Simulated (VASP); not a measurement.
B6C:

```
CELL_PARAMETERS angstrom
-2.63490 2.63490 2.63490
2.63490 -2.63490 2.63490
2.63490 2.63490 -2.63490
ATOMIC_POSITIONS crystal
B 0.50000 0.75000 0.25000
B 0.50000 0.25000 0.75000
B 0.25000 0.50000 0.75000
B 0.75000 0.50000 0.25000
B 0.75000 0.25000 0.50000
B 0.25000 0.75000 0.50000
C 0.00000 0.00000 0.00000
```

The cell was generated, and may not be a known phase.

| Item | Value |
| --- | --- |
| Program | VASP 6.6.1 |
| Task | relaxation of cell and atoms |
| Functional | PBE |
| Potentials or basis | VASP PAW PBE potentials, release 64 (B, C) |
| Cutoff | 600 eV |
| k mesh | 4 × 4 × 4 |
| Occupations | gaussian, width 0.2 eV |
| Spin | no spin polarisation |

At the start: pressure -21.1 GPa; volume 10.45 Å³/atom.

Question: Where does the relaxation end?

Answer: Over 3 steps the energy falls by 138.6 meV/atom and the volume is 8.63 Å³/atom (-17.4 %); space group Im-3m (No. 229, to 0.1 Å) before and after.

The path:
| step | energy change (eV) | largest force (eV/Å) | pressure (GPa) | volume (Å³) |
| --- | --- | --- | --- | --- |
| 1 | 0.0000 | 0.0000 | -21.10 | 73.17 |
| 2 | -0.9628 | 0.0000 | 2.53 | 59.54 |
| 3 | -0.9701 | 0.0000 | 0.09 | 60.44 |

Final structure:
```yaml
crystal:
  lattice:
    - [-2.47229, 2.47229, 2.47229]
    - [2.47229, -2.47229, 2.47229]
    - [2.47229, 2.47229, -2.47229]
  atoms:
    - { symbol: B, position: [0.50000, 0.75000, 0.25000] }
    - { symbol: B, position: [0.50000, 0.25000, 0.75000] }
    - { symbol: B, position: [0.25000, 0.50000, 0.75000] }
    - { symbol: B, position: [0.75000, 0.50000, 0.25000] }
    - { symbol: B, position: [0.75000, 0.25000, 0.50000] }
    - { symbol: B, position: [0.25000, 0.75000, 0.50000] }
    - { symbol: C, position: [0.00000, 0.00000, 0.00000] }
```

Caveat: the k points lie up to 0.45 Å⁻¹ apart in the final cell, too coarse for converged energies and pressures of a metal; the volume moved by over 15 % at a fixed basis, so the end points are rough; the highest band is partly filled, so the run has too few bands.

Run time: the PBE cell relaxation behind this (7 atoms in its input) took 38 s of wall time on one MPI rank of Intel Xeon (Emerald Rapids). Launch command: `mpirun -np 1 vasp_std > vasp.out`. The host was shared with other jobs, which can slow a run.
